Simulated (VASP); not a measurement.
# NaScTe2 (P4/mmm) in VASP: further runs

Aim: see how the results for NaScTe2 move with the level of theory and the settings. Levels: PBE, r2SCAN. Tasks: relaxation of cell and atoms.

Everything below comes from runs of VASP 6.6.1. Logs are shortened: lines on timing, memory, paths and dates and some standing lists are left out, and cuts for length are marked.

## 1. The cell of the first run

Symmetry: P4/mmm, No. 123, tetragonal system. The conventional cell has a = 4.500 Å, b = 4.500 Å, c = 6.364 Å, α = 90.00°, β = 90.00°, γ = 90.00°. Within 4.2 Å of Na (site symmetry 4/mmm) lie 6 Te at 3.18 Å. Te (site symmetry 4/mmm) has 4 Sc at 3.18 Å and 2 Na at 3.18 Å within 4.2 Å. Within 4.2 Å of Te (site symmetry 4/mmm) lie 4 Na at 3.18 Å and 2 Sc at 3.18 Å. Within 4.2 Å of Sc (site symmetry 4/mmm) lie 6 Te at 3.18 Å.

## 2. Relaxation of cell and atoms, PBE

File INCAR:

```
  PREC = Accurate
  ENCUT = 600
  EDIFF = 1E-6
  ISMEAR = -1
  SIGMA = 0.02
  LREAL = False
  LASPH = True
  NELM = 80
  ALGO = Normal
  ISIF = 3
  LWAVE = False
  LCHARG = False
  GGA = PE
  IBRION = 2
  NSW = 80
  EDIFFG = -0.005
```

File KPOINTS:

```
Automatic mesh
0
Gamma
  6 6 4
```

File POSCAR:

```
NaScTe2
1.0
    4.5003577743      0.0000000000      0.0000000000
    0.0000000000      4.5003577743      0.0000000000
    0.0000000000      0.0000000000      6.3644670000
Na Te Sc
1 2 1
Direct
    0.0000000000      0.0000000000      0.0000000000
    0.0000000000      0.0000000000      0.5000000000
    0.5000000000      0.5000000000      0.0000000000
    0.5000000000      0.5000000000      0.5000000000
```

Potentials or basis: VASP PAW PBE potentials, release 64 (Na_pv, Te, Sc_sv).

Command:

```sh
> cat potpaw_PBE.64/Na_pv/POTCAR potpaw_PBE.64/Te/POTCAR potpaw_PBE.64/Sc_sv/POTCAR > POTCAR
> mpirun -np 1 vasp_std > vasp.out
```

OUTCAR:

```text
PREC = Accurate
   ENCUT = 600
   EDIFF = 1E-6
   ISMEAR = -1
   LREAL = False
   LASPH = True
   NELM = 80
   ISIF = 3
   GGA = PE
   IBRION = 2
   NSW = 80
   EDIFFG = -0.005

 ion  position               nearest neighbor table
   1  0.000  0.000  0.000-   3 3.18   3 3.18   3 3.18   3 3.18   2 3.18   2 3.18
   2  0.000  0.000  0.500-   4 3.18   4 3.18   4 3.18   4 3.18   1 3.18   1 3.18
   3  0.500  0.500  0.000-   1 3.18   1 3.18   1 3.18   1 3.18   4 3.18   4 3.18
   4  0.500  0.500  0.500-   2 3.18   2 3.18   2 3.18   2 3.18   3 3.18   3 3.18

  LATTYP: Found a simple tetragonal cell.
 ALAT       =     4.5003577743
 C/A-ratio  =     1.4142135624

  Lattice vectors:

 A1 = (   4.5003577743,   0.0000000000,   0.0000000000)
 A2 = (   0.0000000000,   4.5003577743,   0.0000000000)
 A3 = (   0.0000000000,   0.0000000000,   6.3644670000)

Analysis of symmetry for initial positions (statically):
=====================================================================
 Subroutine PRICEL returns:
 Original cell was already a primitive cell.

 Routine SETGRP: Setting up the symmetry group for a
 simple tetragonal supercell.

 Subroutine GETGRP returns: Found 16 space group operations
 (whereof 16 operations were pure point group operations)
 out of a pool of 16 trial point group operations.

The static configuration has the point symmetry D_4h.

Analysis of symmetry for dynamics (positions and initial velocities):
=====================================================================
 Subroutine PRICEL returns:
 Original cell was already a primitive cell.

 Routine SETGRP: Setting up the symmetry group for a
 simple tetragonal supercell.

 Subroutine GETGRP returns: Found 16 space group operations
 (whereof 16 operations were pure point group operations)
 out of a pool of 16 trial point group operations.

The dynamic configuration has the point symmetry D_4h.

 Subroutine INISYM returns: Found 16 space group operations
 (whereof 16 operations are pure point group operations),
 and found     1 'primitive' translations

----------------------------------------------------------------------------------------

                                     Primitive cell

  volume of cell :     128.9010

  direct lattice vectors                    reciprocal lattice vectors
     4.500357774  0.000000000  0.000000000     0.222204556  0.000000000  0.000000000
     0.000000000  4.500357774  0.000000000     0.000000000  0.222204556  0.000000000
     0.000000000  0.000000000  6.364467000     0.000000000  0.000000000  0.157122348

  length of vectors
     4.500357774  4.500357774  6.364467000     0.222204556  0.222204556  0.157122348

  position of ions in fractional coordinates (direct lattice)
     0.000000000  0.000000000  0.000000000
     0.000000000  0.000000000  0.500000000
     0.500000000  0.500000000  0.000000000
     0.500000000  0.500000000  0.500000000

  ion indices of the primitive-cell ions
   primitive index   ion index
                 1           1
                 2           2
                 3           3
                 4           4

----------------------------------------------------------------------------------------

 KPOINTS: Automatic mesh

Automatic generation of k-mesh.
 Grid dimensions read from file:
 generate k-points for:    6    6    4

 Generating k-lattice:

  Cartesian coordinates                     Fractional coordinates (reciprocal lattice)
     0.037034093  0.000000000  0.000000000     0.166666667  0.000000000  0.000000000
     0.000000000  0.037034093  0.000000000     0.000000000  0.166666667  0.000000000
     0.000000000  0.000000000  0.039280587     0.000000000  0.000000000  0.250000000

  Length of vectors
     0.037034093  0.037034093  0.039280587

  Shift w.r.t. Gamma in fractional coordinates (k-lattice)
     0.000000000  0.000000000  0.000000000

 Subroutine IBZKPT returns following result:
 ===========================================

 Found     30 irreducible k-points:

 Following reciprocal coordinates:
            Coordinates               Weight
  0.000000  0.000000  0.000000      1.000000
  0.166667  0.000000  0.000000      4.000000
  0.333333  0.000000  0.000000      4.000000
  0.500000  0.000000  0.000000      2.000000
  0.166667  0.166667  0.000000      4.000000
  0.333333  0.166667  0.000000      8.000000
[... 16 lines left out ...]
  0.333333  0.000000  0.500000      4.000000
  0.500000  0.000000  0.500000      2.000000
 [... further k-points ...]
   k-points           NKPTS =     30   k-points in BZ     NKDIM =     30   number of bands    NBANDS=     19
   number of dos      NEDOS =    301   number of ions     NIONS =      4
   total plane-waves  NPLWV =  69984
   dimension x,y,z NGX =    36 NGY =   36 NGZ =   54
   dimension x,y,z NGXF=    72 NGYF=   72 NGZF=  108
   ions per type =               1   2   1
   NGX,Y,Z   is equivalent  to a cutoff of  13.30, 13.30, 14.11 a.u.
   NGXF,Y,Z  is equivalent  to a cutoff of  26.60, 26.60, 28.21 a.u.
 SYSTEM =  unknown system
   PREC   = accura    normal or accurate (medium, high low for compatibility)
   ISTART =      0    job   : 0-new  1-cont  2-samecut
   ICHARG =      2    charge: 1-file 2-atom 10-const
   ISPIN  =      1    spin polarized calculation?
   LNONCOLLINEAR =      F non collinear calculations
   LSORBIT =      F    spin-orbit coupling
   LASPH  =      T    aspherical Exc in radial PAW
   ENCUT  =  600.0 eV  44.10 Ry    6.64 a.u.   8.99  8.99 12.71*2*pi/ulx,y,z
   NELM   =     80;   NELMIN=  2; NELMDL= -5     # of ELM steps
   EDIFF  = 0.1E-05   stopping-criterion for ELM
   LREAL  =      F    real-space projection
   EDIFFG = -.5E-02   stopping-criterion for IOM
   NSW    =     80    number of steps for IOM
   IBRION =      2    ionic relax: 0-MD 1-quasi-New 2-CG
   NFREE  =      1    steps in history (QN), initial steepest desc. (CG)
   ISIF   =      3    stress and relaxation
   ISYM   =      2    0-nonsym 1-usesym 2-fastsym
   POTIM  = 0.5000    time-step for ionic-motion
   TEBEG  =    0.0;   TEEND  =   0.0 temperature during run
   PSTRESS=    0.0 pullay stress
   NELECT =      30.0000    total number of electrons
   NUPDOWN=      -1.0000    fix difference up-down
   EMIN   =  10.00;   EMAX   =-10.00  energy-range for DOS
   EFERMI =   0.00;   METHOD = LEGACY
   ISMEAR =    -1;   SIGMA  =   0.02  broadening in eV -4-tet -1-fermi 0-gaus
   EFERMI_NEDOS =   21; number of points for ismear=-14 and -15
   IALGO  =     38    algorithm
   IMIX   =      4    mixing-type and parameters
     AMIX     =   0.40;   BMIX     =  1.00
     AMIX_MAG =   1.60;   BMIX_MAG =  1.00
  volume/ion in A,a.u.               =      32.23       217.47
  Fermi-wavevector in a.u.,A,eV,Ry     =   1.007001  1.902956 13.797000  1.014051
  Thomas-Fermi vector in A             =   2.139779
   LORBIT       =      0    0 simple, 1 ext, 2 COOP (PROOUT), +10 PAW based schemes
   GGA     = PE    functional components
   LHFCALC =     F    Hartree Fock is set to
   AEXX    =    0.0000 exact exchange contribution
   IVDW    =     0    specifies the selected vdW correction
   LEPSILON=     F    determine dielectric tensor
   LRPA    =     F    only Hartree local field effects (RPA)
 conjugate gradient relaxation of ions
 non-spin polarized calculation
  energy-cutoff  :      600.00
  volume of cell :      128.90
 maximum number of plane-waves:      4360
 NGX is ok and might be reduce to    36

--------------------------------------- Ionic step        1  -------------------------------------------

 number of electron      29.9999988 magnetization

 Free energy of the ion-electron system (eV)
  ---------------------------------------------------
  ext. energy  EPLUGINS =         0.00000000
  ---------------------------------------------------
  free energy    TOTEN  =       -17.49326830 eV

  energy without entropy =      -17.49170837  energy(sigma->0) =      -17.49248833

 E-fermi :   3.1106     XC(G=0):  -8.5080

 val. band max:        3.0902435016   @ k =   0.5000   0.0000   0.0000
 cond. band min:       3.2389386250   @ k =   0.0000   0.0000   0.0000
 fundamental gap:      0.1486951234
 Fermi energy:         3.1106280422

 k-point     1 :       0.0000    0.0000    0.0000
  band No.  band energies     occupation
      1     -47.9661      2.00000
      2     -26.5585      2.00000
      3     -26.5585      2.00000
      4     -26.4538      2.00000
      5     -19.9867      2.00000
      6     -19.9618      2.00000
[... 11 lines left out ...]
     18       3.9906      0.00000
     19       3.9908      0.00000
[... 489 lines left out ...]
      3     -26.5574      2.00000
      4     -26.4533      2.00000
      5     -19.9866      2.00000
      6     -19.9654      2.00000
[... 11 lines left out ...]
     18       4.6239      0.00000
     19       5.9440      0.00000

 [... further k-points ...]

------------------------ aborting loop because EDIFF is reached ----------------------------------------

  FORCE on cell =-STRESS in cart. coord.  units (eV):
  Direction    XX          YY          ZZ          XY          YZ          ZX
  --------------------------------------------------------------------------------------
  -------------------------------------------------------------------------------------
  Total       -3.2961295     -3.2961295     -5.1382779      0.0000000      0.0000000      0.0000000
  in kB      -40.9693177    -40.9693177    -63.8663433      0.0000000      0.0000000      0.0000000
  external PRESSURE =     -48.6016596 kB  Pullay stress =       0.0000000 kB
[... 213 lines left out ...]
  energy  without entropy=      -17.8332282664  energy(sigma->0) =      -17.83367620

--------------------------------------- Ionic step        7  -------------------------------------------

 number of electron      30.0000000 magnetization

 Free energy of the ion-electron system (eV)
  ---------------------------------------------------
  ext. energy  EPLUGINS =         0.00000000
  ---------------------------------------------------
  free energy    TOTEN  =       -17.83415521 eV

  energy without entropy =      -17.83326050  energy(sigma->0) =      -17.83370785

 E-fermi :   4.3093     XC(G=0):  -9.1321

 val. band max:        4.2813447878   @ k =   0.0000   0.0000   0.5000
 cond. band min:       4.3737527936   @ k =   0.0000   0.0000   0.0000
 fundamental gap:      0.0924080058
 Fermi energy:         4.3093484595

 k-point     1 :       0.0000    0.0000    0.0000
  band No.  band energies     occupation
      1     -46.2752      2.00000
      2     -24.8964      2.00000
      3     -24.8964      2.00000
      4     -24.7890      2.00000
      5     -18.7255      2.00000
      6     -18.6938      2.00000
[... 11 lines left out ...]
     18       5.4127      0.00000
     19       5.4127      0.00000
[... 489 lines left out ...]
      3     -24.8939      2.00000
      4     -24.7880      2.00000
      5     -18.7254      2.00000
      6     -18.7004      2.00000
[... 11 lines left out ...]
     18       6.3567      0.00000
     19       7.7565      0.00000

 [... further k-points ...]

------------------------ aborting loop because EDIFF is reached ----------------------------------------

  FORCE on cell =-STRESS in cart. coord.  units (eV):
  Direction    XX          YY          ZZ          XY          YZ          ZX
  --------------------------------------------------------------------------------------
  -------------------------------------------------------------------------------------
  Total        0.0091127      0.0091127      0.0071757      0.0000000      0.0000000     -0.0000000
  in kB        0.1318568      0.1318568      0.1038289      0.0000000      0.0000000     -0.0000000
  external PRESSURE =       0.1225141 kB  Pullay stress =       0.0000000 kB
[... 19 lines left out ...]
  FREE ENERGIE OF THE ION-ELECTRON SYSTEM (eV)
  ---------------------------------------------------
  free  energy   TOTEN  =       -17.8341552084 eV

  energy  without entropy=      -17.8332605016  energy(sigma->0) =      -17.83370785

 reached required accuracy - stopping structural energy minimisation
```

Wall time 10 min (1 thread of AMD EPYC 7R13, shared host); peak memory 0.34 GiB.

What came out:

```
Free energy                           : -17.8342 eV
Relaxed volume                        : 27.68 Å³/atom
Relaxed cell                          : a = 4.321 Å, b = 4.321 Å, c = 5.931 Å, α = 90.00°, β = 90.00°, γ = 90.00°
Space group after relaxing (to 0.1 Å) : P4/mmm (No. 123)
Energy gained by relaxing             : 85.2 meV/atom
Ionic steps                           : 7
Pressure after relaxing               : 0.0 GPa
Band gap on the k mesh                : zero (bands 15 and 16 overlap by 0.29 eV)
```

The path:
```
step  energy change (eV)  largest force (eV/Å)  pressure (GPa)  volume (Å³)
   1              0.0000                0.0000           -4.86       128.90
   2             -0.3392                0.0000           -0.35       111.49
   3             -0.3404                0.0000            0.03       110.56
   4             -0.3403                0.0000            0.17       110.21
   5             -0.3408                0.0000            0.00       110.70
   6             -0.3409                0.0000           -0.04       110.81
   7             -0.3409                0.0000            0.01       110.73
```

Final structure:
```
Na Te Sc
1.0
     4.32075    0.00000    0.00000
     0.00000    4.32075    0.00000
     0.00000    0.00000    5.93113
Na Te Sc
1 2 1
Direct
  0.00000 0.00000 0.00000
  0.00000 0.00000 0.50000
  0.50000 0.50000 0.00000
  0.50000 0.50000 0.50000
```

Caveat: semilocal functionals underestimate gaps, and a narrow one can read as zero; spin-orbit coupling is left out, which moves the levels of the heavy elements.

## 3. Relaxation of cell and atoms, r2SCAN

This run uses another cell than the first one, of 27.65 Å³/atom.

File POSCAR:

```
NaScTe2
1.0
    4.3195603006      0.0000000000      0.0000000000
    0.0000000000      4.3195603006      0.0000000000
    0.0000000000      0.0000000000      5.9273095064
Na Te Sc
1 2 1
Direct
    0.0000000000      0.0000000000      0.0000000000
    0.0000000000      0.0000000000      0.5000000000
    0.5000000000      0.5000000000      0.0000000000
    0.5000000000      0.5000000000      0.5000000000
```

File INCAR.step1:

```
SYSTEM = NaScTe2
PREC = Accurate
ENCUT = 600
ISMEAR = -1
SIGMA = 0.02
LREAL = .FALSE.
LASPH = .TRUE.
NELM = 80
GGA = PE
ALGO = Normal
EDIFF = 1E-4
LWAVE = .TRUE.
LCHARG = .FALSE.
```

File INCAR.step2:

```
SYSTEM = NaScTe2
PREC = Accurate
ENCUT = 600
EDIFF = 1E-7
ISMEAR = -1
SIGMA = 0.02
LREAL = .FALSE.
LASPH = .TRUE.
NELM = 80
ALGO = Normal
ISIF = 3
LWAVE = .FALSE.
LCHARG = .FALSE.
METAGGA = R2SCAN
LMIXTAU = .TRUE.
IBRION = 2
NSW = 80
EDIFFG = -0.005
ISTART = 1
```

File KPOINTS:

```
Automatic mesh
0
G
  6 6 4
  0 0 0
```

Potentials or basis: VASP PAW PBE potentials, release 64 (Na_pv, Te, Sc_sv).

Command:

```sh
> cat potpaw_PBE.64/Na_pv/POTCAR potpaw_PBE.64/Te/POTCAR potpaw_PBE.64/Sc_sv/POTCAR > POTCAR
> cp INCAR.step1 INCAR
> mpirun -np 1 vasp_std > vasp.out
> cp INCAR.step2 INCAR
> mpirun -np 1 vasp_std > vasp.out
```

Run time: 19 min. Hardware: 1 thread of AMD EPYC 7R13, shared host; peak memory 0.33 GiB.

It converged, with:

* Free energy: -70.6392 eV
* Relaxed volume: 27.43 Å³/atom
* Relaxed cell: a = 4.312 Å, b = 4.312 Å, c = 5.900 Å, α = 90.00°, β = 90.00°, γ = 90.00°
* Space group after relaxing (to 0.1 Å): P4/mmm (No. 123)
* Energy gained by relaxing: 0.4 meV/atom
* Ionic steps: 4
* Pressure after relaxing: 0.0 GPa
* Band gap on the k mesh: zero (bands 15 and 16 overlap by 0.10 eV)

The path:
| step | energy change (eV) | largest force (eV/Å) | pressure (GPa) | volume (Å³) |
| --- | --- | --- | --- | --- |
| 1 | 0.0000 | 0.0000 | -0.40 | 110.60 |
| 2 | -0.0016 | 0.0000 | 0.11 | 109.50 |
| 3 | -0.0017 | 0.0000 | 0.04 | 109.66 |
| 4 | -0.0017 | 0.0000 | 0.01 | 109.72 |

Final structure:
```cif
data_structure
_symmetry_space_group_name_H-M 'P 1'
_symmetry_Int_Tables_number 1
_cell_length_a 4.3123
_cell_length_b 4.3123
_cell_length_c 5.9001
_cell_angle_alpha 90.000
_cell_angle_beta 90.000
_cell_angle_gamma 90.000
_cell_volume 109.72
loop_
_atom_site_label
_atom_site_type_symbol
_atom_site_fract_x
_atom_site_fract_y
_atom_site_fract_z
_atom_site_occupancy
Na1 Na 0.00000 0.00000 0.00000 1
Te1 Te 0.00000 0.00000 0.50000 1
Te2 Te 0.50000 0.50000 0.00000 1
Sc1 Sc 0.50000 0.50000 0.50000 1
```

Levels at points of the mesh, in eV from the Fermi level:
| k point | band 12 | band 13 | band 14 | band 15 | band 16 | band 17 | band 18 | band 19 |
| --- | --- | --- | --- | --- | --- | --- | --- | --- |
| (0.00, 0.00, 0.00) | -1.93 | -0.11 | -0.02 | 0.10 | 0.10 | 0.79 | 1.18 | 1.18 |
| (0.50, 0.00, 0.00) | -2.47 | -2.43 | -2.14 | -0.28 | 1.30 | 1.51 | 1.84 | 1.90 |
| (0.50, 0.50, 0.00) | -1.66 | -1.59 | -1.31 | -1.31 | 0.50 | 0.50 | 1.36 | 1.78 |
| (0.00, 0.00, 0.50) | -1.65 | -1.65 | -0.86 | -0.86 | 0.02 | 0.79 | 2.04 | 2.10 |
| (0.50, 0.00, 0.50) | -2.58 | -2.38 | -0.64 | -0.40 | 1.55 | 1.95 | 2.15 | 3.62 |
| (0.50, 0.50, 0.50) | -2.94 | -2.51 | -2.51 | -1.98 | 1.48 | 1.67 | 1.67 | 1.78 |

Caveat: semilocal functionals underestimate gaps, and a narrow one can read as zero; the PAW data sets were made with another functional, which shifts forces and pressure a little; spin-orbit coupling is left out, which moves the levels of the heavy elements.

The gap in the log of VASP goes by the Fermi energy; the results here count the filled bands.